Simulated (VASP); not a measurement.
## TaN: single point with LDA

TaN:

```xyz
8
Lattice="1.4533 -2.5172 0.0000 0.0000 0.0000 -2.8514 9.7927 3.9757 0.0000" Properties=species:S:1:pos:R:3 pbc="T T T"
Ta    8.7198    3.3563   -1.4257
Ta    1.4534    0.8391   -1.4257
Ta    4.3600    0.8391   -1.4257
Ta    5.8133    3.3563   -1.4257
N     7.2665    4.1953    0.0000
N     1.4534   -0.8390    0.0000
N     2.9067    1.6782    0.0000
N     5.8133    1.6782    0.0000
```

This cell differs from its parent crystal: the part above a cut slid along it.

| Quantity | Value |
| --- | --- |
| Program | VASP 6.6.1 |
| Task | single point |
| Functional | LDA |
| Potentials or basis | VASP PAW LDA potentials, release 64 (Ta_pv, N) |
| Cutoff | 520 eV |
| k mesh | 15 × 15 × 5 |
| Occupations | gaussian, width 0.15 eV |
| Spin | no spin polarisation |

- Pressure: -4.9 GPa
- Largest force: 0.768 eV/Å
- Band gap on the k mesh: zero (bands 32 and 33 overlap by 1.45 eV)

Forces in eV/Å, atoms in the order of the input:
```
Ta   0.465  0.269  0.000
Ta  -0.665 -0.384  0.000
Ta  -0.107 -0.062  0.000
Ta   0.227  0.131  0.000
N   -0.169 -0.098  0.000
N    0.231  0.134  0.000
N    0.005  0.003  0.000
N    0.013  0.008  0.000
```

Stress tensor (GPa, compression positive):
```
-2.76  3.03  0.00
 3.03 -6.25  0.00
 0.00  0.00 -5.75
```

Levels at points of the mesh, in eV from the Fermi level:
| k point | band 30 | band 31 | band 32 | band 33 | band 34 | band 35 |
| --- | --- | --- | --- | --- | --- | --- |
| (0.00, 0.00, 0.00) | -3.40 | -3.14 | -2.60 | 0.86 | 1.83 | 2.79 |

It took 22 min on 4 MPI ranks on Oxide Virtual Turin-like Processor, with other jobs on the host, peak memory 1.3 GiB a rank.

Caveat: the cell differs from its parent crystal (the part above a cut slid along it); the cell stands under tension; spin-orbit coupling is left out, which moves the levels of the heavy elements.
